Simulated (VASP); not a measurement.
# Ti2SeS (Pmn2_1) in VASP: single point with PBE

Aim: the single point of Ti2SeS with PBE.

All numbers are computed with VASP 6.6.1; they aren't measurements. Logs are shortened: lines on timing, memory, paths and dates and some standing lists are left out, and cuts for length are marked.

## (1) The cell of the first run

It takes space group Pmn2_1 (No. 31, orthorhombic). The conventional cell has a = 3.380 Å, b = 6.385 Å, c = 6.079 Å, α = 90.00°, β = 90.00°, γ = 90.00°. Within 3.2 Å of Ti (site symmetry m) lie 3 S at 2.44 to 2.56 Å and 3 Se at 2.59 to 2.71 Å and 3 Ti at 2.96 to 3.09 Å. Ti (site symmetry m) has 3 S at 2.48 to 2.63 Å and 3 Se at 2.56 to 2.65 Å and 6 Ti at 2.96 to 3.41 Å within 3.5 Å. Se (site symmetry m) has 6 Ti at 2.56 to 2.71 Å and 6 Se at 3.38 to 3.50 Å and 2 S at 3.41 Å within 3.5 Å. Within 3.2 Å of S (site symmetry m) lie 6 Ti at 2.44 to 2.63 Å.

## (2) Single point, PBE, collinear spin

Input file INCAR:

```
SYSTEM = Ti2SeS
ALGO = Normal
EDIFF = 1E-6
ENCUT = 520
GGA = PE
ISIF = 2
ISMEAR = 0
ISPIN = 2
LASPH = .True.
LCHARG = .True.
LELF = .True.
LMAXMIX = 4
LORBIT = 11
LREAL = .False.
LVHAR = .True.
LWAVE = .False.
MAGMOM = 1 1 1 1 0 0 0 0
NBANDS = 50
NELM = 150
PREC = Accurate
SIGMA = 0.15
```

Input file KPOINTS:

```
k-points
0
Gamma
  3 2 2
  0 0 0
```

Input file POSCAR:

```
Ti2SeS
1.0
    3.3803023705      0.0000000000      0.0000000000
    0.0000000000      6.3851276539      0.0000000000
    0.0000000000      0.0000000000      6.0792912855
Ti Se S
4 2 2
Direct
    0.0000000000      0.2446995279      0.3003141472
    0.5000000000      0.2294066416      0.6995741398
    0.0000000000      0.7705933584      0.1995741398
    0.5000000000      0.7553004721      0.8003141472
    0.0000000000      0.4697138888      0.9219382073
    0.5000000000      0.5302861112      0.4219382073
    0.5000000000      0.0306403794      0.0781735057
    0.0000000000      0.9693596206      0.5781735057
```

Potentials or basis: VASP PAW PBE potentials, release 64 (Ti_sv, Se, S).

Started as:

```sh
cat potpaw_PBE.64/Ti_sv/POTCAR potpaw_PBE.64/Se/POTCAR potpaw_PBE.64/S/POTCAR > POTCAR
mpirun -np 1 vasp_std > vasp.out
```

OUTCAR:

```text
SYSTEM = Ti2SeS
   EDIFF = 1E-6
   ENCUT = 520
   GGA = PE
   ISIF = 2
   ISMEAR = 0
   ISPIN = 2
   LASPH = .True.
   LORBIT = 11
   LREAL = .False.
   NELM = 150
   PREC = Accurate

 ion  position               nearest neighbor table
   1  0.000  0.245  0.300-   8 2.44   7 2.56   7 2.56   6 2.59   6 2.59   5 2.71
   2  0.500  0.229  0.700-   8 2.48   8 2.48   6 2.56   7 2.63   5 2.65   5 2.65
   3  0.000  0.771  0.200-   7 2.48   7 2.48   5 2.56   8 2.63   6 2.65   6 2.65
   4  0.500  0.755  0.800-   7 2.44   8 2.56   8 2.56   5 2.59   5 2.59   6 2.71
   5  0.000  0.470  0.922-   3 2.56   4 2.59   4 2.59   2 2.65   2 2.65   1 2.71
   6  0.500  0.530  0.422-   2 2.56   1 2.59   1 2.59   3 2.65   3 2.65   4 2.71
   7  0.500  0.031  0.078-   4 2.44   3 2.48   3 2.48   1 2.56   1 2.56   2 2.63
   8  0.000  0.969  0.578-   1 2.44   2 2.48   2 2.48   4 2.56   4 2.56   3 2.63

  LATTYP: Found a simple orthorhombic cell.
 ALAT       =     3.3803023705
 B/A-ratio  =     1.7984460025
 C/A-ratio  =     1.8889220413

  Lattice vectors:

 A1 = (  -3.3803023705,   0.0000000000,   0.0000000000)
 A2 = (   0.0000000000,   0.0000000000,   6.0792912855)
 A3 = (   0.0000000000,   6.3851276539,   0.0000000000)

Analysis of symmetry for initial positions (statically):
=====================================================================
 Subroutine PRICEL returns:
 Original cell was already a primitive cell.

 Routine SETGRP: Setting up the symmetry group for a
 simple orthorhombic supercell.

 Subroutine GETGRP returns: Found  4 space group operations
 (whereof  2 operations were pure point group operations)
 out of a pool of  8 trial point group operations.

The static configuration has the point symmetry C_1h.
 The point group associated with its full space group is C_2v.

Analysis of symmetry for dynamics (positions and initial velocities):
=====================================================================
 Subroutine PRICEL returns:
 Original cell was already a primitive cell.

 Routine SETGRP: Setting up the symmetry group for a
 simple orthorhombic supercell.

 Subroutine GETGRP returns: Found  4 space group operations
 (whereof  2 operations were pure point group operations)
 out of a pool of  8 trial point group operations.

The dynamic configuration has the point symmetry C_1h.
 The point group associated with its full space group is C_2v.

Analysis of structural, dynamic, and magnetic symmetry:
=====================================================================
 Subroutine PRICEL returns:
 Original cell was already a primitive cell.

 Routine SETGRP: Setting up the symmetry group for a
 simple orthorhombic supercell.

 Subroutine GETGRP returns: Found  4 space group operations
 (whereof  2 operations were pure point group operations)
 out of a pool of  8 trial point group operations.

The overall configuration has the point symmetry C_1h.
 The point group associated with its full space group is C_2v.

 Subroutine INISYM returns: Found  4 space group operations
 (whereof  2 operations are pure point group operations),
 and found     1 'primitive' translations

----------------------------------------------------------------------------------------

                                     Primitive cell

  volume of cell :     131.2134

  direct lattice vectors                    reciprocal lattice vectors
     3.380302370  0.000000000  0.000000000     0.295831523  0.000000000  0.000000000
     0.000000000  6.385127654  0.000000000     0.000000000  0.156613940  0.000000000
     0.000000000  0.000000000  6.079291286     0.000000000  0.000000000  0.164492858

  length of vectors
     3.380302370  6.385127654  6.079291286     0.295831523  0.156613940  0.164492858

  position of ions in fractional coordinates (direct lattice)
     0.000000000  0.244699528  0.300314147
     0.500000000  0.229406642  0.699574140
     0.000000000  0.770593358  0.199574140
     0.500000000  0.755300472  0.800314147
     0.000000000  0.469713889  0.921938207
     0.500000000  0.530286111  0.421938207
     0.500000000  0.030640379  0.078173506
     0.000000000  0.969359621  0.578173506

  ion indices of the primitive-cell ions
   primitive index   ion index
                 1           1
                 2           2
                 3           3
[... 48 lines left out ...]
   NGX,Y,Z   is equivalent  to a cutoff of  13.77, 12.50, 13.13 a.u.
   NGXF,Y,Z  is equivalent  to a cutoff of  27.54, 24.99, 26.25 a.u.
 SYSTEM =  Ti2SeS
   PREC   = accura    normal or accurate (medium, high low for compatibility)
   ISTART =      0    job   : 0-new  1-cont  2-samecut
   ICHARG =      2    charge: 1-file 2-atom 10-const
   ISPIN  =      2    spin polarized calculation?
   LNONCOLLINEAR =      F non collinear calculations
   LSORBIT =      F    spin-orbit coupling
   LASPH  =      T    aspherical Exc in radial PAW
   ENCUT  =  520.0 eV  38.22 Ry    6.18 a.u.   6.29 11.87 11.30*2*pi/ulx,y,z
   NELM   =    150;   NELMIN=  2; NELMDL= -5     # of ELM steps
   EDIFF  = 0.1E-05   stopping-criterion for ELM
   LREAL  =      F    real-space projection
   EDIFFG = 0.1E-04   stopping-criterion for IOM
   NSW    =      0    number of steps for IOM
   IBRION =     -1    ionic relax: 0-MD 1-quasi-New 2-CG
   NFREE  =      0    steps in history (QN), initial steepest desc. (CG)
   ISIF   =      2    stress and relaxation
   ISYM   =      2    0-nonsym 1-usesym 2-fastsym
   POTIM  = 0.5000    time-step for ionic-motion
   TEBEG  =    0.0;   TEEND  =   0.0 temperature during run
   PSTRESS=    0.0 pullay stress
   NELECT =      72.0000    total number of electrons
   NUPDOWN=      -1.0000    fix difference up-down
   EMIN   =  10.00;   EMAX   =-10.00  energy-range for DOS
   EFERMI =   0.00;   METHOD = LEGACY
   ISMEAR =     0;   SIGMA  =   0.15  broadening in eV -4-tet -1-fermi 0-gaus
   EFERMI_NEDOS =   21; number of points for ismear=-14 and -15
   IALGO  =     38    algorithm
   IMIX   =      4    mixing-type and parameters
     AMIX     =   0.40;   BMIX     =  1.00
     AMIX_MAG =   1.60;   BMIX_MAG =  1.00
  volume/ion in A,a.u.               =      16.40       110.68
  Fermi-wavevector in a.u.,A,eV,Ry     =   1.340272  2.532747 24.440543  1.796329
  Thomas-Fermi vector in A             =   2.468598
   LORBIT       =     11    0 simple, 1 ext, 2 COOP (PROOUT), +10 PAW based schemes
   GGA     = PE    functional components
   LHFCALC =     F    Hartree Fock is set to
   AEXX    =    0.0000 exact exchange contribution
   IVDW    =     0    specifies the selected vdW correction
   LEPSILON=     F    determine dielectric tensor
   LRPA    =     F    only Hartree local field effects (RPA)
 spin polarized calculation
 Gauss-broadening in eV      SIGMA  =   0.15
  energy-cutoff  :      520.00
  volume of cell :      131.21
 maximum number of plane-waves:      3570
 NGX is ok and might be reduce to    28
   NGX = 13   NGY = 23   NGZ = 23

 number of electron      72.0000011 magnetization      -0.0158480

 number of electron      72.0000011 magnetization       0.0003390

 Free energy of the ion-electron system (eV)
  ---------------------------------------------------
  ext. energy  EPLUGINS =         0.00000000
  ---------------------------------------------------
  free energy    TOTEN  =       -56.57953619 eV

  energy without entropy =      -56.53990306  energy(sigma->0) =      -56.55971962

 E-fermi :   8.9932     XC(G=0): -11.3661

 val. band max:        8.9890271611   @ k =   0.0000   0.0000   0.0000
 cond. band min:       9.0496032798   @ k =   0.0000   0.0000   0.5000
 fundamental gap:      0.0605761187
 Fermi energy:         8.9932162029

 spin component 1

 k-point     1 :       0.0000    0.0000    0.0000
  band No.  band energies     occupation
      1     -48.3432      1.00000
      2     -48.3306      1.00000
      3     -48.3033      1.00000
      4     -48.2912      1.00000
      5     -24.7558      1.00000
      6     -24.7199      1.00000
[... 397 lines left out ...]
     47      11.5737      0.00000
     48      11.5737      0.00000
 Fermi energy:         8.9932162029

 spin component 2

 k-point     1 :       0.0000    0.0000    0.0000
  band No.  band energies     occupation
      1     -48.3432      1.00000
      2     -48.3306      1.00000
      3     -48.3032      1.00000
      4     -48.2911      1.00000
      5     -24.7557      1.00000
      6     -24.7198      1.00000
[... 397 lines left out ...]
     47      11.5737      0.00000
     48      11.5737      0.00000
 [bands above 48 left out]

------------------------ aborting loop because EDIFF is reached ----------------------------------------

  FORCE on cell =-STRESS in cart. coord.  units (eV):
  Direction    XX          YY          ZZ          XY          YZ          ZX
  --------------------------------------------------------------------------------------
  -------------------------------------------------------------------------------------
  Total       -0.0443570      0.1674935      0.2029098      0.0000000      0.0000000      0.0000000
  in kB       -0.5416198      2.0451745      2.4776245      0.0000000      0.0000000      0.0000000
  external PRESSURE =       1.3270598 kB  Pullay stress =       0.0000000 kB

 VOLUME and BASIS-vectors are now :
 -----------------------------------------------------------------------------
  energy-cutoff  :      520.00
  volume of cell :      131.21
      direct lattice vectors                 reciprocal lattice vectors
     3.380302370  0.000000000  0.000000000     0.295831523  0.000000000  0.000000000
     0.000000000  6.385127654  0.000000000     0.000000000  0.156613940  0.000000000
     0.000000000  0.000000000  6.079291286     0.000000000  0.000000000  0.164492858

 POSITION                                       TOTAL-FORCE (eV/Angst)
 -----------------------------------------------------------------------------------
      0.00000      1.56244      1.82570         0.000000     -0.045771     -0.014148
      1.69015      1.46479      4.25291         0.000000      0.008825     -0.003836
      0.00000      4.92034      1.21327         0.000000     -0.008825     -0.003836
      1.69015      4.82269      4.86534         0.000000      0.045771     -0.014148
      0.00000      2.99918      5.60473         0.000000     -0.014423      0.019406
      1.69015      3.38594      2.56509         0.000000      0.014423      0.019406
      1.69015      0.19564      0.47524         0.000000      0.017298     -0.001422
      0.00000      6.18948      3.51489         0.000000     -0.017298     -0.001422
 -----------------------------------------------------------------------------------
    total drift:                                0.000000     -0.000000      0.000117

  FREE ENERGIE OF THE ION-ELECTRON SYSTEM (eV)
  ---------------------------------------------------
  free  energy   TOTEN  =       -56.5795361900 eV

  energy  without entropy=      -56.5399030591  energy(sigma->0) =      -56.55971962

 total charge

# of ion       s       p       d       tot
------------------------------------------
    1        2.151   6.117   1.996  10.265
    2        2.151   6.115   2.002  10.268
    3        2.151   6.115   2.002  10.268
    4        2.151   6.117   1.996  10.265
    5        1.433   2.473   0.064   3.970
    6        1.433   2.473   0.064   3.970
    7        1.313   2.438   0.000   3.752
    8        1.313   2.438   0.000   3.752
--------------------------------------------------
tot         14.096  34.288   8.125  56.509

 magnetization (x)

# of ion       s       p       d       tot
------------------------------------------
    1       -0.000   0.000  -0.000  -0.000
    2        0.000   0.000   0.000   0.000
    3        0.000   0.000   0.000   0.000
    4       -0.000   0.000  -0.000  -0.000
    5        0.000  -0.000   0.000  -0.000
    6        0.000  -0.000   0.000  -0.000
    7        0.000  -0.000   0.000  -0.000
    8        0.000  -0.000   0.000  -0.000
--------------------------------------------------
tot         -0.000  -0.000   0.000   0.000
```

Run time: 88 s. Hardware: 1 thread of AMD EPYC 9R45 (Zen 5), shared host; peak memory 0.29 GiB.

What came out:

| Quantity | Value |
| --- | --- |
| Free energy | -56.5795 eV |
| Pressure | 0.1 GPa |
| Largest force | 0.048 eV/Å |
| Band gap on the k mesh | zero (filled and empty bands overlap) |
| Net moment | 0.00 μB per cell |
| Valence electrons inside the program's atomic spheres | Ti 10.27; Se 3.97; S 3.75 |

Forces in eV/Å, atoms in the order of the input:
```
Ti   0.000 -0.046 -0.014
Ti   0.000  0.009 -0.004
Ti   0.000 -0.009 -0.004
Ti   0.000  0.046 -0.014
Se   0.000 -0.014  0.019
Se   0.000  0.014  0.019
S    0.000  0.017 -0.001
S    0.000 -0.017 -0.001
```

Caveat: the k points lie up to 0.62 Å⁻¹ apart.

The gap in the log of VASP goes by the Fermi energy; the results here count the filled bands.